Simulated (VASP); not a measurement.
Input of a VASP 6.6.1 run:

The input INCAR:

```
SYSTEM = Li
ALGO     = Normal         ! electronic algorithm
EDIFF    = 1E-6           ! SCF threshold, eV
ENCUT    = 650            ! plane-wave cutoff, eV
GGA      = PE             ! functional
GGA_COMPAT= .False.      
ISIF     = 2              ! what is computed and relaxed
ISMEAR   = 0              ! smearing method
LASPH    = .True.         ! aspherical terms in the spheres
LCHARG   = .False.        ! write CHGCAR
LREAL    = .False.        ! projectors in reciprocal space
LWAVE    = .False.        ! write WAVECAR
NBANDS   = 8              ! bands
NELM     = 120            ! most SCF steps
PREC     = Accurate       ! precision mode
SIGMA    = 0.1            ! smearing width, eV
```

Contents of KPOINTS:

```
k-points
0
Gamma
  10 10 12
  0 0 0
```

POSCAR

```
Li
1.0
    3.6526023378     -2.1076715001      0.0000000000
    3.6526023378      2.1076715001      0.0000000000
   -0.0055200247      0.0000000000      2.7356035056
Li
1
Direct
    0.6666910000      0.6666910000      0.9999840000
```

Potentials or basis: VASP PAW PBE potentials, release 64 (Li_sv).

Command:

```sh
$ cat potpaw_PBE.64/Li_sv/POTCAR > POTCAR
$ mpirun -np 1 vasp_std > vasp.out
```

Predict the band gap on the k mesh.

zero (an odd number of electrons rules out a gap without spin polarisation).

Predict the pressure.

-1.9 GPa.

Stress tensor (GPa, compression positive):
```
-4.22  0.00 -0.01
 0.00 -4.22  0.00
-0.01  0.00  2.63
```

The PBE single point behind this took 57 s of wall time on one MPI rank of Intel Xeon Platinum 8375C (Ice Lake). The host was shared, so the time is rough.
